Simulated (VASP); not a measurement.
# InGa3P4 (P-4m2) in VASP: further runs

InGa3P4 is run at these levels: PBE, r2SCAN; tasks: single point.

Everything below comes from runs of VASP 6.6.1. Logs are shortened: lines on timing, memory, paths and dates and some standing lists are left out, and cuts for length are marked.

### Step 1. The cell of the first run

It takes space group P-4m2 (No. 115, tetragonal). Conventional cell: a = 3.927 Å, b = 3.927 Å, c = 11.177 Å, α = 90.00°, β = 90.00°, γ = 90.00°. Ga (site symmetry 2mm) has 4 P at 2.37 to 2.38 Å within 3.1 Å. Within 3.1 Å of Ga (site symmetry -4m2) lie 4 P at 2.38 Å. P (site symmetry 2mm) has 4 Ga at 2.38 Å within 3.1 Å. P (site symmetry 2mm) has 2 Ga at 2.37 Å and 2 In at 2.52 Å within 3.1 Å. In (site symmetry -4m2) has 4 P at 2.52 Å within 3.3 Å.

### Step 2. Single point, PBE

The input, INCAR:

```
SYSTEM = InGa3P4
  PREC = Accurate
  ENCUT = 520
  EDIFF = 1E-6
  ISMEAR = -1
  SIGMA = 0.02
  LREAL = .FALSE.
  LASPH = .TRUE.
  NELM = 80
  ALGO = Normal
  ISIF = 2
  LWAVE = .FALSE.
  LCHARG = .FALSE.
  GGA = PE
  NBANDS = 46
```

The input, KPOINTS:

```
regular mesh
0
G
  6 6 2
  0 0 0
```

The input, POSCAR:

```
InGa3P4
1.0
    3.9272950659      0.0000000000      0.0000000000
    0.0000000000      3.9272950659      0.0000000000
    0.0000000000      0.0000000000     11.1772444588
Ga P In
3 4 1
Direct
    0.0000000000      0.0000000000      0.7599994355
    0.5000000000      0.5000000000      0.0000000000
    0.0000000000      0.0000000000      0.2400005645
    0.0000000000      0.5000000000      0.8800760288
    0.5000000000      0.0000000000      0.1199239712
    0.0000000000      0.5000000000      0.3587159726
    0.5000000000      0.0000000000      0.6412840274
    0.5000000000      0.5000000000      0.5000000000
```

Potentials or basis: VASP PAW PBE potentials, release 64 (Ga_d, P, In_d).

Command:

```sh
> cat potpaw_PBE.64/Ga_d/POTCAR potpaw_PBE.64/P/POTCAR potpaw_PBE.64/In_d/POTCAR > POTCAR
> mpirun -np 1 vasp_std > vasp.out
```

OUTCAR:

```text
SYSTEM = InGa3P4
   PREC = Accurate
   ENCUT = 520
   EDIFF = 1E-6
   ISMEAR = -1
   LREAL = .FALSE.
   LASPH = .TRUE.
   NELM = 80
   ISIF = 2
   GGA = PE

 ion  position               nearest neighbor table
   1  0.000  0.000  0.760-   7 2.37   7 2.37   4 2.38   4 2.38
   2  0.500  0.500  0.000-   4 2.38   5 2.38   5 2.38   4 2.38
   3  0.000  0.000  0.240-   6 2.37   6 2.37   5 2.38   5 2.38
   4  0.000  0.500  0.880-   2 2.38   2 2.38   1 2.38   1 2.38
   5  0.500  0.000  0.120-   2 2.38   2 2.38   3 2.38   3 2.38
   6  0.000  0.500  0.359-   3 2.37   3 2.37   8 2.52   8 2.52
   7  0.500  0.000  0.641-   1 2.37   1 2.37   8 2.52   8 2.52
   8  0.500  0.500  0.500-   6 2.52   7 2.52   7 2.52   6 2.52

  LATTYP: Found a simple tetragonal cell.
 ALAT       =     3.9272950659
 C/A-ratio  =     2.8460414283

  Lattice vectors:

 A1 = (   3.9272950659,   0.0000000000,   0.0000000000)
 A2 = (   0.0000000000,   3.9272950659,   0.0000000000)
 A3 = (   0.0000000000,   0.0000000000,  11.1772444588)

Analysis of symmetry for initial positions (statically):
=====================================================================
 Subroutine PRICEL returns:
 Original cell was already a primitive cell.

 Routine SETGRP: Setting up the symmetry group for a
 simple tetragonal supercell.

 Subroutine GETGRP returns: Found  8 space group operations
 (whereof  8 operations were pure point group operations)
 out of a pool of 16 trial point group operations.

The static configuration has the point symmetry D_2d.

Analysis of symmetry for dynamics (positions and initial velocities):
=====================================================================
 Subroutine PRICEL returns:
 Original cell was already a primitive cell.

 Routine SETGRP: Setting up the symmetry group for a
 simple tetragonal supercell.

 Subroutine GETGRP returns: Found  8 space group operations
 (whereof  8 operations were pure point group operations)
 out of a pool of 16 trial point group operations.

The dynamic configuration has the point symmetry D_2d.

 Subroutine INISYM returns: Found  8 space group operations
 (whereof  8 operations are pure point group operations),
 and found     1 'primitive' translations

----------------------------------------------------------------------------------------

                                     Primitive cell

  volume of cell :     172.3939

  direct lattice vectors                    reciprocal lattice vectors
     3.927295066  0.000000000  0.000000000     0.254628181  0.000000000  0.000000000
     0.000000000  3.927295066  0.000000000     0.000000000  0.254628181  0.000000000
     0.000000000  0.000000000 11.177244459     0.000000000  0.000000000  0.089467489

  length of vectors
     3.927295066  3.927295066 11.177244459     0.254628181  0.254628181  0.089467489

  position of ions in fractional coordinates (direct lattice)
     0.000000000  0.000000000  0.759999435
     0.500000000  0.500000000  0.000000000
     0.000000000  0.000000000  0.240000565
     0.000000000  0.500000000  0.880076029
     0.500000000  0.000000000  0.119923971
     0.000000000  0.500000000  0.358715973
     0.500000000  0.000000000  0.641284027
     0.500000000  0.500000000  0.500000000

  ion indices of the primitive-cell ions
   primitive index   ion index
                 1           1
                 2           2
                 3           3
                 4           4
                 5           5
                 6           6
                 7           7
                 8           8

----------------------------------------------------------------------------------------

 KPOINTS: regular mesh

Automatic generation of k-mesh.
 Grid dimensions read from file:
 generate k-points for:    6    6    2

 Generating k-lattice:

  Cartesian coordinates                     Fractional coordinates (reciprocal lattice)
     0.042438030  0.000000000  0.000000000     0.166666667  0.000000000  0.000000000
     0.000000000  0.042438030  0.000000000     0.000000000  0.166666667  0.000000000
     0.000000000  0.000000000  0.044733745     0.000000000  0.000000000  0.500000000

  Length of vectors
     0.042438030  0.042438030  0.044733745

  Shift w.r.t. Gamma in fractional coordinates (k-lattice)
     0.000000000  0.000000000  0.000000000

 Subroutine IBZKPT returns following result:
 ===========================================

 Found     20 irreducible k-points:

 Following reciprocal coordinates:
            Coordinates               Weight
  0.000000  0.000000  0.000000      1.000000
  0.166667  0.000000  0.000000      4.000000
  0.333333  0.000000  0.000000      4.000000
  0.500000  0.000000  0.000000      2.000000
  0.166667  0.166667  0.000000      4.000000
  0.333333  0.166667  0.000000      8.000000
[... 12 lines left out ...]
  0.500000  0.333333  0.500000      4.000000
  0.500000  0.500000  0.500000      1.000000
   k-points           NKPTS =     20   k-points in BZ     NKDIM =     20   number of bands    NBANDS=     46
   number of dos      NEDOS =    301   number of ions     NIONS =      8
   total plane-waves  NPLWV =  75600
   dimension x,y,z NGX =    30 NGY =   30 NGZ =   84
   dimension x,y,z NGXF=    60 NGYF=   60 NGZF=  168
   ions per type =               3   4   1
   NGX,Y,Z   is equivalent  to a cutoff of  12.70, 12.70, 12.49 a.u.
   NGXF,Y,Z  is equivalent  to a cutoff of  25.40, 25.40, 24.99 a.u.
 SYSTEM =  InGa3P4
   PREC   = accura    normal or accurate (medium, high low for compatibility)
   ISTART =      0    job   : 0-new  1-cont  2-samecut
   ICHARG =      2    charge: 1-file 2-atom 10-const
   ISPIN  =      1    spin polarized calculation?
   LNONCOLLINEAR =      F non collinear calculations
   LSORBIT =      F    spin-orbit coupling
   LASPH  =      T    aspherical Exc in radial PAW
   ENCUT  =  520.0 eV  38.22 Ry    6.18 a.u.   7.30  7.30 20.78*2*pi/ulx,y,z
   NELM   =     80;   NELMIN=  2; NELMDL= -5     # of ELM steps
   EDIFF  = 0.1E-05   stopping-criterion for ELM
   LREAL  =      F    real-space projection
   EDIFFG = 0.1E-04   stopping-criterion for IOM
   NSW    =      0    number of steps for IOM
   IBRION =     -1    ionic relax: 0-MD 1-quasi-New 2-CG
   NFREE  =      0    steps in history (QN), initial steepest desc. (CG)
   ISIF   =      2    stress and relaxation
   ISYM   =      2    0-nonsym 1-usesym 2-fastsym
   POTIM  = 0.5000    time-step for ionic-motion
   TEBEG  =    0.0;   TEEND  =   0.0 temperature during run
   PSTRESS=    0.0 pullay stress
   NELECT =      72.0000    total number of electrons
   NUPDOWN=      -1.0000    fix difference up-down
   EMIN   =  10.00;   EMAX   =-10.00  energy-range for DOS
   EFERMI =   0.00;   METHOD = LEGACY
   ISMEAR =    -1;   SIGMA  =   0.02  broadening in eV -4-tet -1-fermi 0-gaus
   EFERMI_NEDOS =   21; number of points for ismear=-14 and -15
   IALGO  =     38    algorithm
   IMIX   =      4    mixing-type and parameters
     AMIX     =   0.40;   BMIX     =  1.00
     AMIX_MAG =   1.60;   BMIX_MAG =  1.00
  volume/ion in A,a.u.               =      21.55       145.42
  Fermi-wavevector in a.u.,A,eV,Ry     =   1.223710  2.312476 20.374253  1.497465
  Thomas-Fermi vector in A             =   2.358811
   LORBIT       =      0    0 simple, 1 ext, 2 COOP (PROOUT), +10 PAW based schemes
   GGA     = PE    functional components
   LHFCALC =     F    Hartree Fock is set to
   AEXX    =    0.0000 exact exchange contribution
   IVDW    =     0    specifies the selected vdW correction
   LEPSILON=     F    determine dielectric tensor
   LRPA    =     F    only Hartree local field effects (RPA)
 non-spin polarized calculation
  energy-cutoff  :      520.00
  volume of cell :      172.39
 maximum number of plane-waves:      4681
 NGX is ok and might be reduce to    30
   NGX = 15   NGY = 15   NGZ = 41

 number of electron      71.9999986 magnetization

 Free energy of the ion-electron system (eV)
  ---------------------------------------------------
  ext. energy  EPLUGINS =         0.00000000
  ---------------------------------------------------
  free energy    TOTEN  =       -35.59017014 eV

  energy without entropy =      -35.59017014  energy(sigma->0) =      -35.59017014

 E-fermi :   5.2936     XC(G=0):  -9.6646

 val. band max:        4.8337405748   @ k =   0.0000   0.0000   0.0000
 cond. band min:       6.1371311242   @ k =   0.0000   0.0000   0.0000
 fundamental gap:      1.3033905495
 Fermi energy:         5.2935969687

 k-point     1 :       0.0000    0.0000    0.0000
  band No.  band energies     occupation
      1      -9.8750      2.00000
      2      -9.8441      2.00000
      3      -9.7939      2.00000
      4      -9.7750      2.00000
      5      -9.7750      2.00000
      6      -9.7579      2.00000
[... 38 lines left out ...]
     45       8.7471      0.00000
     46       8.8144      0.00000

 k-point     2 :       0.1667    0.0000    0.0000
  band No.  band energies     occupation
      1      -9.8681      2.00000
      2      -9.8415      2.00000
      3      -9.7989      2.00000
      4      -9.7853      2.00000
      5      -9.7720      2.00000
      6      -9.7595      2.00000
[... 38 lines left out ...]
     45       8.9895      0.00000
     46       9.6020      0.00000

 k-point     3 :       0.3333    0.0000    0.0000
  band No.  band energies     occupation
      1      -9.8558      2.00000
      2      -9.8423      2.00000
      3      -9.8189      2.00000
      4      -9.8015      2.00000
      5      -9.7650      2.00000
      6      -9.7590      2.00000
[... 38 lines left out ...]
     45       9.9060      0.00000
     46      10.0988      0.00000

 k-point     4 :       0.5000    0.0000    0.0000
  band No.  band energies     occupation
      1      -9.8492      2.00000
      2      -9.8468      2.00000
      3      -9.8311      2.00000
      4      -9.8074      2.00000
      5      -9.7624      2.00000
      6      -9.7553      2.00000
[... 724 lines left out ...]
     45      10.5309      0.00000
     46      10.6634      0.00000

 k-point    19 :       0.5000    0.3333    0.5000
  band No.  band energies     occupation
      1      -9.8691      2.00000
      2      -9.8685      2.00000
      3      -9.8375      2.00000
      4      -9.8305      2.00000
      5      -9.7395      2.00000
      6      -9.7358      2.00000
[... 38 lines left out ...]
     45      11.5613      0.00000
     46      11.7528      0.00000

 k-point    20 :       0.5000    0.5000    0.5000
  band No.  band energies     occupation
      1      -9.8762      2.00000
      2      -9.8762      2.00000
      3      -9.8400      2.00000
      4      -9.8400      2.00000
      5      -9.7288      2.00000
      6      -9.7266      2.00000
[... 38 lines left out ...]
     45      12.7608      0.00000
     46      12.8101      0.00000

------------------------ aborting loop because EDIFF is reached ----------------------------------------

  FORCE on cell =-STRESS in cart. coord.  units (eV):
  Direction    XX          YY          ZZ          XY          YZ          ZX
  --------------------------------------------------------------------------------------
  -------------------------------------------------------------------------------------
  Total        2.3693623      2.3693623      2.3065801      0.0000000     -0.0000000      0.0000000
  in kB       22.0201483     22.0201483     21.4366696      0.0000000     -0.0000000      0.0000000
  external PRESSURE =      21.8256554 kB  Pullay stress =       0.0000000 kB

 VOLUME and BASIS-vectors are now :
 -----------------------------------------------------------------------------
  energy-cutoff  :      520.00
  volume of cell :      172.39
      direct lattice vectors                 reciprocal lattice vectors
     3.927295066  0.000000000  0.000000000     0.254628181  0.000000000  0.000000000
     0.000000000  3.927295066  0.000000000     0.000000000  0.254628181  0.000000000
     0.000000000  0.000000000 11.177244459     0.000000000  0.000000000  0.089467489

 POSITION                                       TOTAL-FORCE (eV/Angst)
 -----------------------------------------------------------------------------------
      0.00000      0.00000      8.49470         0.000000      0.000000     -0.000785
      1.96365      1.96365      0.00000         0.000000     -0.000000      0.000000
      0.00000      0.00000      2.68254         0.000000      0.000000      0.000785
      0.00000      1.96365      9.83682         0.000000      0.000000     -0.000737
      1.96365      0.00000      1.34042        -0.000000      0.000000      0.000737
      0.00000      1.96365      4.00946        -0.000000      0.000000      0.020803
      1.96365      0.00000      7.16779        -0.000000      0.000000     -0.020803
      1.96365      1.96365      5.58862         0.000000      0.000000      0.000000
 -----------------------------------------------------------------------------------
    total drift:                                0.000000      0.000000      0.000000

  FREE ENERGIE OF THE ION-ELECTRON SYSTEM (eV)
  ---------------------------------------------------
  free  energy   TOTEN  =       -35.5901701376 eV

  energy  without entropy=      -35.5901701376  energy(sigma->0) =      -35.59017014
```

Run time: 75 s. Hardware: 1 thread of AMD EPYC 9R45 (Zen 5), shared host; peak memory 0.3 GiB.

Results:

```
Free energy            : -35.5902 eV
Pressure               : 2.2 GPa
Largest force          : 0.021 eV/Å
Band gap on the k mesh : 1.30 eV
```

Forces on the atoms (eV/Å):
```
Ga   0.000  0.000 -0.001
Ga   0.000  0.000  0.000
Ga   0.000  0.000  0.001
P    0.000  0.000 -0.001
P    0.000  0.000  0.001
P    0.000  0.000  0.021
P    0.000  0.000 -0.021
In   0.000  0.000  0.000
```

Caveat: spin-orbit coupling is left out, which moves the levels of the heavy elements. A k mesh can miss the band edges.

### Step 3. Single point, PBE

This run uses another cell than the first one, of 22.18 Å³/atom.

The input, INCAR:

```
  PREC = Accurate
  ENCUT = 520
  EDIFF = 1E-6
  ISMEAR = -1
  SIGMA = 0.02
  LREAL = F
  LASPH = T
  NELM = 60
  ALGO = Normal
  ISIF = 2
  LWAVE = F
  LCHARG = T
  GGA = PE
  LELF = T
  LVHAR = T
  NBANDS = 46
```

The input, KPOINTS:

```
regular mesh
0
Gamma
  6 6 2
```

The input, POSCAR:

```
InGa3P4
1.0
    3.9670754872      0.0000000000      0.0000000000
    0.0000000000      3.9670754872      0.0000000000
    0.0000000000      0.0000000000     11.2753582678
Ga P In
3 4 1
Direct
    0.0000000000      0.0000000000      0.7597565196
    0.5000000000      0.5000000000      0.0000000000
    0.0000000000      0.0000000000      0.2402434804
    0.0000000000      0.5000000000      0.8799512549
    0.5000000000      0.0000000000      0.1200487451
    0.0000000000      0.5000000000      0.3591235570
    0.5000000000      0.0000000000      0.6408764430
    0.5000000000      0.5000000000      0.5000000000
```

Potentials or basis: VASP PAW PBE potentials, release 64 (Ga_d, P, In_d).

Command:

```sh
> cat potpaw_PBE.64/Ga_d/POTCAR potpaw_PBE.64/P/POTCAR potpaw_PBE.64/In_d/POTCAR > POTCAR
> mpirun -np 1 vasp_std > vasp.out
```

Run time: 76 s. Hardware: 1 thread of AMD EPYC 9R45 (Zen 5), shared host; peak memory 0.31 GiB.

It converged, with:

* Free energy: -35.6243 eV
* Pressure: 0.0 GPa
* Largest force: 0.005 eV/Å
* Band gap on the k mesh: 1.11 eV

Forces on the atoms (eV/Å):
```
Ga   0.000  0.000  0.000
Ga   0.000  0.000  0.000
Ga   0.000  0.000  0.000
P    0.000  0.000  0.000
P    0.000  0.000  0.000
P    0.000  0.000  0.005
P    0.000  0.000 -0.005
In   0.000  0.000  0.000
```

Levels at points of the mesh, in eV from the valence-band top:
| k point | band 32 | band 33 | band 34 | band 35 | band 36 | band 37 | band 38 | band 39 | band 40 | band 41 |
| --- | --- | --- | --- | --- | --- | --- | --- | --- | --- | --- |
| (0.00, 0.00, 0.00) | -1.38 | -1.38 | -0.11 | 0.00 | 0.00 | 1.11 | 1.62 | 1.71 | 2.27 | 2.39 |
| (0.50, 0.00, 0.00) | -1.30 | -1.26 | -1.09 | -1.07 | -0.59 | 1.31 | 1.50 | 2.73 | 3.24 | 4.42 |
| (0.50, 0.50, 0.00) | -3.17 | -2.60 | -2.51 | -2.51 | -2.40 | 1.70 | 1.70 | 1.81 | 2.01 | 4.48 |
| (0.00, 0.00, 0.50) | -1.64 | -0.75 | -0.75 | -0.42 | -0.42 | 1.62 | 1.62 | 2.21 | 2.40 | 2.78 |
| (0.50, 0.00, 0.50) | -2.05 | -1.31 | -1.30 | -1.27 | -0.60 | 2.18 | 2.23 | 2.30 | 2.74 | 4.20 |
| (0.50, 0.50, 0.50) | -2.94 | -2.85 | -2.82 | -2.81 | -2.81 | 2.65 | 2.65 | 2.76 | 2.78 | 2.78 |

Caveat: spin-orbit coupling is left out, which moves the levels of the heavy elements. A k mesh can miss the band edges.

(Part 1 of 2 ends here.)
